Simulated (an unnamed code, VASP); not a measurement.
# Two plane-wave programs on BaTiO3

```
Ba Ti O
1.0
     3.85315    0.00000    0.00000
     0.00000    3.85315    0.00000
     0.00000    0.00000    4.05070
Ba Ti O
1 1 3
Cartesian
  0.0000 0.0000 4.0208
  1.9266 1.9266 1.9222
  1.9266 1.9266 0.1279
  1.9266 0.0000 2.0847
  0.0000 1.9266 2.0847
```

Change from the starting cell: strain -0.030 along x and y, -0.015 along z, atoms carried along.

Alike in both runs: task single point; functional r2SCAN; k mesh 8 × 8 × 8; occupations gaussian, width 0.05 eV; no spin polarisation.

|  | VASP | unnamed code |
| --- | --- | --- |
| version | VASP 6.6.1 | unnamed code |
| potentials or method | VASP PAW PBE potentials, release 64 (Ba_sv, Ti_sv, O) | scalar-relativistic, plane waves, PAW |
| plane-wave cutoff (eV) | 520 | 500 |
| valence electrons in the cell | 40 | 40 |

|  | VASP | unnamed code | unnamed code less VASP |
| --- | --- | --- | --- |
| gap on the k mesh at the Fermi level (eV) | 2.38 | 2.41 | +0.026 |
| least direct gap on the mesh (eV) | 2.89 | 2.87 | -0.012 |
| pressure (GPa) | 18.4 | 15.8 | -2.56 |
| traceless stress, the component that is largest in VASP (GPa) | -2.93 | -2.95 | -0.016 |
| rms of the force components (eV/Å) | 0.282 | 0.224 | -0.0580 |

VASP's potentials were made for PBE, not for r2SCAN. Atom by atom the forces differ by 0.061 eV/Å (rms over components). With one functional, cell and mesh, what is left measures potentials, basis and numerics.

Spin-orbit coupling is off throughout.

How long it took:

|  | VASP | unnamed code |
| --- | --- | --- |
| wall time | not given | 14 s |
| run on | 1 core | 2 threads |
| processor | Intel Xeon 6975P-C (Granite Rapids) | Intel Xeon Platinum 8259CL (Skylake/Cascade Lake) |
| launch command | `mpirun -np 1 vasp_std > vasp.out` | `dft run input.yaml --threads 2 --pin off --max-ram 5120MiB --backend cpu --events-out ev --progress --plain --runs-dir out` |

Each time is that of a single run on a shared host, so it is rough. A run may also have computed things that aren't shown. The unnamed code was a development build.
